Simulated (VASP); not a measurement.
# Dy3O2 (P6/mmm) in VASP: single point with PBE

Aim: the single point of Dy3O2 with PBE.

Program: VASP 6.6.1. These are calculated values, not measurements. Logs are shortened: lines on timing, memory, paths and dates and some standing lists are left out, and cuts for length are marked.

## 1. The cell of the first run

It takes space group P6/mmm (No. 191, hexagonal). Conventional cell: a = 5.003 Å, b = 5.003 Å, c = 4.365 Å, α = 90.00°, β = 90.00°, γ = 120.00°. Within 3.3 Å of Dy (site symmetry mmm) lie 4 Dy at 2.50 Å and 4 O at 2.85 Å. Within 2.2 Å of O (site symmetry 6mm) lie 1 O at 1.62 Å.

The cell was generated, and may not be a known phase.

## 2. Single point, PBE

INCAR

```
  PREC = Accurate
  ENCUT = 800
  EDIFF = 1E-6
  ISMEAR = 0
  SIGMA = 0.1
  LREAL = F
  LASPH = T
  NELM = 300
  ALGO = All
  ISIF = 2
  LWAVE = F
  LCHARG = F
  GGA = PE
  NBANDS = 44
  GGA_COMPAT = F
  LMAXMIX = 6
  ISEARCH = 1
  KPAR = 4
```

KPOINTS

```
Automatic mesh
0
Gamma
  6 6 4
```

POSCAR

```
Dy3O2
1.0
    5.0026785500      0.0000000000      0.0000000000
   -2.5013392700      4.3324467100      0.0000000000
    0.0000000000      0.0000000000      4.3647891700
Dy O
3 2
Direct
    0.5000000000      0.0000000000      0.0000000000
    0.0000000000      0.5000000000      0.0000000000
    0.5000000000      0.5000000000      0.0000000000
    0.0000000000      0.0000000000      0.6854597300
    0.0000000000      0.0000000000      0.3145402700
```

Potentials or basis: VASP PAW PBE potentials, release 64 (Dy, O).

On the command line:

```console
> cat potpaw_PBE.64/Dy/POTCAR potpaw_PBE.64/O/POTCAR > POTCAR
> mpirun -np 4 vasp_std > vasp.out
```

OUTCAR:

```text
PREC = Accurate
   ENCUT = 800
   EDIFF = 1E-6
   ISMEAR = 0
   LREAL = F
   LASPH = T
   NELM = 300
   ISIF = 2
   GGA = PE

 ion  position               nearest neighbor table
   1  0.500  0.000  0.000-   3 2.50   3 2.50   2 2.50   2 2.50
   2  0.000  0.500  0.000-   3 2.50   3 2.50   1 2.50   1 2.50
   3  0.500  0.500  0.000-   1 2.50   1 2.50   2 2.50   2 2.50
   4  0.000  0.000  0.685-   5 1.62
   5  0.000  0.000  0.315-   4 1.62

  LATTYP: Found a hexagonal cell.
 ALAT       =     5.0026785500
 C/A-ratio  =     0.8724904322

  Lattice vectors:

 A1 = (   5.0026785500,   0.0000000000,   0.0000000000)
 A2 = (  -2.5013392700,   4.3324467100,   0.0000000000)
 A3 = (   0.0000000000,   0.0000000000,   4.3647891700)

Analysis of symmetry for initial positions (statically):
=====================================================================
 Subroutine PRICEL returns:
 Original cell was already a primitive cell.

 Routine SETGRP: Setting up the symmetry group for a
 hexagonal supercell.

 Subroutine GETGRP returns: Found 24 space group operations
 (whereof 24 operations were pure point group operations)
 out of a pool of 24 trial point group operations.

The static configuration has the point symmetry D_6h.

Analysis of symmetry for dynamics (positions and initial velocities):
=====================================================================
 Subroutine PRICEL returns:
 Original cell was already a primitive cell.

 Routine SETGRP: Setting up the symmetry group for a
 hexagonal supercell.

 Subroutine GETGRP returns: Found 24 space group operations
 (whereof 24 operations were pure point group operations)
 out of a pool of 24 trial point group operations.

The dynamic configuration has the point symmetry D_6h.

 Subroutine INISYM returns: Found 24 space group operations
 (whereof 24 operations are pure point group operations),
 and found     1 'primitive' translations

----------------------------------------------------------------------------------------

                                     Primitive cell

  volume of cell :      94.6017

  direct lattice vectors                    reciprocal lattice vectors
     5.002678550  0.000000000  0.000000000     0.199892915  0.115408228  0.000000000
    -2.501339270  4.332446710  0.000000000     0.000000000  0.230816457  0.000000000
     0.000000000  0.000000000  4.364789170     0.000000000  0.000000000  0.229106140

  length of vectors
     5.002678550  5.002678546  4.364789170     0.230816457  0.230816457  0.229106140

  position of ions in fractional coordinates (direct lattice)
     0.500000000  0.000000000  0.000000000
     0.000000000  0.500000000  0.000000000
     0.500000000  0.500000000  0.000000000
     0.000000000  0.000000000  0.685459730
     0.000000000  0.000000000  0.314540270

  ion indices of the primitive-cell ions
   primitive index   ion index
                 1           1
                 2           2
                 3           3
                 4           4
                 5           5

----------------------------------------------------------------------------------------

 KPOINTS: Automatic mesh

Automatic generation of k-mesh.
 Grid dimensions read from file:
 generate k-points for:    6    6    4

 Generating k-lattice:

  Cartesian coordinates                     Fractional coordinates (reciprocal lattice)
     0.033315486  0.019234705  0.000000000     0.166666667  0.000000000  0.000000000
     0.000000000  0.038469410  0.000000000     0.000000000  0.166666667  0.000000000
     0.000000000  0.000000000  0.057276535     0.000000000  0.000000000  0.250000000

  Length of vectors
     0.038469409  0.038469410  0.057276535

  Shift w.r.t. Gamma in fractional coordinates (k-lattice)
     0.000000000  0.000000000  0.000000000

 Subroutine IBZKPT returns following result:
 ===========================================

 Found     21 irreducible k-points:

 Following reciprocal coordinates:
            Coordinates               Weight
  0.000000  0.000000  0.000000      1.000000
  0.166667 -0.000000  0.000000      6.000000
  0.333333 -0.000000  0.000000      6.000000
  0.500000 -0.000000  0.000000      3.000000
  0.166667  0.166667  0.000000      6.000000
  0.333333  0.166667  0.000000     12.000000
[... 13 lines left out ...]
  0.333333  0.166667  0.500000     12.000000
  0.333333  0.333333  0.500000      2.000000
   k-points           NKPTS =     21   k-points in BZ     NKDIM =     21   number of bands    NBANDS=     44
   number of dos      NEDOS =    301   number of ions     NIONS =      5
   total plane-waves  NPLWV =  92160
   dimension x,y,z NGX =    48 NGY =   48 NGZ =   40
   dimension x,y,z NGXF=    96 NGYF=   96 NGZF=   80
   ions per type =               3   2
   NGX,Y,Z   is equivalent  to a cutoff of  15.95, 15.95, 15.24 a.u.
   NGXF,Y,Z  is equivalent  to a cutoff of  31.90, 31.90, 30.47 a.u.
 SYSTEM =  unknown system
   PREC   = accura    normal or accurate (medium, high low for compatibility)
   ISTART =      0    job   : 0-new  1-cont  2-samecut
   ICHARG =      2    charge: 1-file 2-atom 10-const
   ISPIN  =      1    spin polarized calculation?
   LNONCOLLINEAR =      F non collinear calculations
   LSORBIT =      F    spin-orbit coupling
   LASPH  =      T    aspherical Exc in radial PAW
   ENCUT  =  800.0 eV  58.80 Ry    7.67 a.u.  11.54 11.54 10.07*2*pi/ulx,y,z
   NELM   =    300;   NELMIN=  2; NELMDL= -5     # of ELM steps
   EDIFF  = 0.1E-05   stopping-criterion for ELM
   LREAL  =      F    real-space projection
   EDIFFG = 0.1E-04   stopping-criterion for IOM
   NSW    =      0    number of steps for IOM
   IBRION =     -1    ionic relax: 0-MD 1-quasi-New 2-CG
   NFREE  =      0    steps in history (QN), initial steepest desc. (CG)
   ISIF   =      2    stress and relaxation
   ISYM   =      2    0-nonsym 1-usesym 2-fastsym
   POTIM  = 0.5000    time-step for ionic-motion
   TEBEG  =    0.0;   TEEND  =   0.0 temperature during run
   PSTRESS=    0.0 pullay stress
   NELECT =      72.0000    total number of electrons
   NUPDOWN=      -1.0000    fix difference up-down
   EMIN   =  10.00;   EMAX   =-10.00  energy-range for DOS
   EFERMI =   0.00;   METHOD = LEGACY
   ISMEAR =     0;   SIGMA  =   0.10  broadening in eV -4-tet -1-fermi 0-gaus
   EFERMI_NEDOS =   21; number of points for ismear=-14 and -15
   IALGO  =     58    algorithm
   IMIX   =      4    mixing-type and parameters
     AMIX     =   0.40;   BMIX     =  1.00
     AMIX_MAG =   1.60;   BMIX_MAG =  1.00
  volume/ion in A,a.u.               =      18.92       127.68
  Fermi-wavevector in a.u.,A,eV,Ry     =   1.494695  2.824564 30.396961  2.234114
  Thomas-Fermi vector in A             =   2.606935
   LORBIT       =      0    0 simple, 1 ext, 2 COOP (PROOUT), +10 PAW based schemes
   GGA     = PE    functional components
   LHFCALC =     F    Hartree Fock is set to
   AEXX    =    0.0000 exact exchange contribution
   IVDW    =     0    specifies the selected vdW correction
   LEPSILON=     F    determine dielectric tensor
   LRPA    =     F    only Hartree local field effects (RPA)
 non-spin polarized calculation
 Gauss-broadening in eV      SIGMA  =   0.10
  energy-cutoff  :      800.00
  volume of cell :       94.60
 maximum number of plane-waves:      4904
 NGX is ok and might be reduce to    48

 number of electron      71.9999995 magnetization

 Free energy of the ion-electron system (eV)
  ---------------------------------------------------
  ext. energy  EPLUGINS =         0.00000000
  ---------------------------------------------------
  free energy    TOTEN  =       -22.63579252 eV

  energy without entropy =      -22.33449866  energy(sigma->0) =      -22.48514559

 E-fermi :   3.1169     XC(G=0): -10.6069

 val. band max:        3.1166596206   @ k =   0.3333   0.1667   0.5000
 cond. band min:       3.1188146811   @ k =   0.1667  -0.0000   0.2500
 fundamental gap:      0.0021550605
 Fermi energy:         3.1168959069

 k-point     1 :       0.0000    0.0000    0.0000
  band No.  band energies     occupation
      1     -42.8920      2.00000
      2     -41.5441      2.00000
      3     -41.5441      2.00000
      4     -22.7325      2.00000
      5     -20.2281      2.00000
      6     -20.2281      2.00000
[... 36 lines left out ...]
     43       3.3428      0.00138
     44       3.3913      0.00011

 k-point     2 :       0.1667   -0.0000    0.0000
  band No.  band energies     occupation
      1     -42.8216      2.00000
      2     -41.6357      2.00000
      3     -41.5459      2.00000
      4     -22.4452      2.00000
      5     -20.2117      2.00000
      6     -20.0075      2.00000
[... 36 lines left out ...]
     43       3.3769      0.00024
     44       3.7000      0.00000

 k-point     3 :       0.3333   -0.0000    0.0000
  band No.  band energies     occupation
      1     -42.6352      2.00000
      2     -41.8639      2.00000
      3     -41.5495      2.00000
      4     -21.7751      2.00000
      5     -20.0141      2.00000
      6     -19.3783      2.00000
[... 36 lines left out ...]
     43       3.7391      0.00000
     44       4.6486      0.00000

 k-point     4 :       0.5000   -0.0000    0.0000
  band No.  band energies     occupation
      1     -42.4797      2.00000
      2     -42.0400      2.00000
      3     -41.5512      2.00000
      4     -21.4075      2.00000
      5     -19.1849      2.00000
      6     -19.1270      2.00000
[... 741 lines left out ...]
     43       3.9919      0.00000
     44       4.5606      0.00000

 k-point    20 :       0.3333    0.1667    0.5000
  band No.  band energies     occupation
      1     -42.4796      2.00000
      2     -42.0364      2.00000
      3     -41.5518      2.00000
      4     -21.2423      2.00000
      5     -19.8931      2.00000
      6     -18.8456      2.00000
[... 36 lines left out ...]
     43       4.8456      0.00000
     44       4.7763      0.00000

 k-point    21 :       0.3333    0.3333    0.5000
  band No.  band energies     occupation
      1     -42.2624      2.00000
      2     -42.2624      2.00000
      3     -41.5542      2.00000
      4     -20.3824      2.00000
      5     -20.3824      2.00000
      6     -19.5222      2.00000
[... 36 lines left out ...]
     43       4.0861      0.00000
     44       5.1302      0.00000

------------------------ aborting loop because EDIFF is reached ----------------------------------------

  FORCE on cell =-STRESS in cart. coord.  units (eV):
  Direction    XX          YY          ZZ          XY          YZ          ZX
  --------------------------------------------------------------------------------------
  -------------------------------------------------------------------------------------
  Total        1.1031645      1.1031645     -5.8649229      0.0000000      0.0000000      0.0000000
  in kB       18.6832220     18.6832220    -99.3284811      0.0000000      0.0000000      0.0000000
  external PRESSURE =     -20.6540124 kB  Pullay stress =       0.0000000 kB

 VOLUME and BASIS-vectors are now :
 -----------------------------------------------------------------------------
  energy-cutoff  :      800.00
  volume of cell :       94.60
      direct lattice vectors                 reciprocal lattice vectors
     5.002678550  0.000000000  0.000000000     0.199892915  0.115408228  0.000000000
    -2.501339270  4.332446710  0.000000000     0.000000000  0.230816457  0.000000000
     0.000000000  0.000000000  4.364789170     0.000000000  0.000000000  0.229106140

 POSITION                                       TOTAL-FORCE (eV/Angst)
 -----------------------------------------------------------------------------------
      2.50134      0.00000      0.00000        -0.000000      0.000000      0.000000
     -1.25067      2.16622      0.00000        -0.000000      0.000000      0.000000
      1.25067      2.16622      0.00000        -0.000000      0.000000      0.000000
      0.00000      0.00000      2.99189        -0.000000     -0.000000      2.072842
      0.00000      0.00000      1.37290         0.000000      0.000000     -2.072842
 -----------------------------------------------------------------------------------
    total drift:                               -0.000000      0.000000      0.000000

  FREE ENERGIE OF THE ION-ELECTRON SYSTEM (eV)
  ---------------------------------------------------
  free  energy   TOTEN  =       -22.6357925160 eV

  energy  without entropy=      -22.3344820399  energy(sigma->0) =      -22.48513728
```

Run time: 15 min. Hardware: 4 MPI ranks of Intel Xeon Platinum 8488C (Sapphire Rapids), shared host; peak memory 0.51 GiB.

Results:

```
Free energy            : -22.6358 eV
Pressure               : -2.1 GPa
Largest force          : 2.073 eV/Å
Band gap on the k mesh : zero (bands 36 and 37 overlap by 0.14 eV)
```

Forces on the atoms (eV/Å):
```
Dy   0.000  0.000  0.000
Dy   0.000  0.000  0.000
Dy   0.000  0.000  0.000
O    0.000  0.000  2.073
O    0.000  0.000 -2.073
```

Stress tensor (GPa, compression positive):
```
 1.87  0.00  0.00
 0.00  1.87  0.00
 0.00  0.00 -9.93
```

Caveat: the stress differs along the axes, from -10 to 2 GPa; spin-orbit coupling is left out, which moves the levels of the heavy elements; the run has no spin polarisation; semilocal functionals describe open f shells poorly, which spoils levels, moments and volumes; forces of over 1 eV/Å act on the atoms, so gaps and moduli don't describe the material at rest. Spin polarisation is off, so any magnetic state and its effect on volume and gap are missing.
